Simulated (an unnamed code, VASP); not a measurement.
**Li3Os in VASP and in the unnamed code**

```
Li Os
1.0
     5.08559    0.00000    0.00000
    -2.54280    4.40425    0.00000
     0.00000    0.00000    2.43641
Li Os
3 1
Direct
  0.50000 0.50000 0.50000
  0.00000 0.50000 0.50000
  0.50000 0.00000 0.50000
  0.00000 0.00000 0.00000
```

Alike in both runs: functional PBE; k mesh 12 × 12 × 18; occupations gaussian, width 0.1 eV; no spin polarisation.

The unnamed code relaxed the structure, and its values are those at the end. VASP's run is a single point on that final structure, the one shown.

```csv
,VASP,unnamed code
version,VASP 6.6.1,unnamed code
potentials or method,"VASP PAW PBE potentials, release 64 (Li_sv, Os_sv_GW)","scalar-relativistic, plane waves, PAW"
plane-wave cutoff (eV),880,420
valence electrons in the cell,25,25
```

|  | VASP | unnamed code | unnamed code less VASP |
| --- | --- | --- | --- |
| gap on the k mesh at the Fermi level (eV) | none | none | - |
| pressure (GPa) | 0.0 | 0.0 | 0.00 |

A gap of «none» marks a metal or a gap that the smearing closes.

Neither program's run includes spin-orbit coupling.

Run times:

|  | VASP | unnamed code |
| --- | --- | --- |
| wall time | not given | 36 s |
| run on | 1 core | 1 thread |
| processor | Intel Xeon Platinum 8375C (Ice Lake) | Arm Neoverse V2 |
| launch command | `mpirun -np 1 vasp_std > vasp.out` | `dft run input.yaml --threads 1 --pin off --max-ram 2560MiB --backend cpu --events-out ev --progress --plain --runs-dir out` |

Each run was timed once on a host shared with other jobs, which can slow it. The unnamed code's time covers its whole relaxation, of 4 steps. The unnamed code was a development build.
